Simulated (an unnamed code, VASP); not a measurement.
One calculation of Re, two programs

```
Re
1.0
     2.76080    0.00000    0.00000
    -1.38040    2.39092    0.00000
     0.00000    0.00000    4.45820
Re
2
Direct
  0.33333 0.66667 0.25000
  0.66667 0.33333 0.75000
```

Alike in both runs: task relaxation of cell and atoms; functional LDA; k mesh 20 × 20 × 12; occupations fermi-dirac, width 0.08 eV; no spin polarisation.

|  | VASP | unnamed code |
| --- | --- | --- |
| version | VASP 6.6.1 | unnamed code |
| potentials or method | VASP PAW LDA potentials, release 64 (Re) | PAW with the unnamed code's default frozen-core files, scalar-relativistic |
| plane-wave cutoff (eV) | 600 | 420 |
| valence electrons in the cell | 14 | 30 |

The unnamed code gave:

| Quantity | Value |
| --- | --- |
| relaxed volume (Å³/atom) | 14.33 |
| relaxed length of the cell vector where the two differ most in proportion (Å) | 2.738 |

Q: What did VASP give for the same quantities?

A: Relaxed volume (Å³/atom): 14.39; relaxed length of the cell vector where the two differ most in proportion (Å): 2.742.

LDA's correlation is that of Perdew and Zunger in VASP and of Perdew and Wang (1992) in the unnamed code. VASP's potentials hold 14 valence electrons a cell and the unnamed code's 30, so a difference there can come from the potentials and not from the codes.

Spin-orbit coupling is off throughout.

Cost of the runs:

|  | VASP | unnamed code |
| --- | --- | --- |
| wall time | not given | 24 s |
| run on | 1 core | 1 thread |
| processor | AMD EPYC 9R45 (Zen 5) | Intel Xeon Platinum 8488C (Sapphire Rapids) |
| launch command | `mpirun -np 1 vasp_std > vasp.out` | `dft run input.yaml --threads 1 --pin off --max-ram 3072MiB --backend cpu --events-out ev --progress --plain --runs-dir out` |

Each time is that of a single run on a shared host, so it is rough. The unnamed code's time covers its whole relaxation, of 5 steps. The unnamed code was a development build.
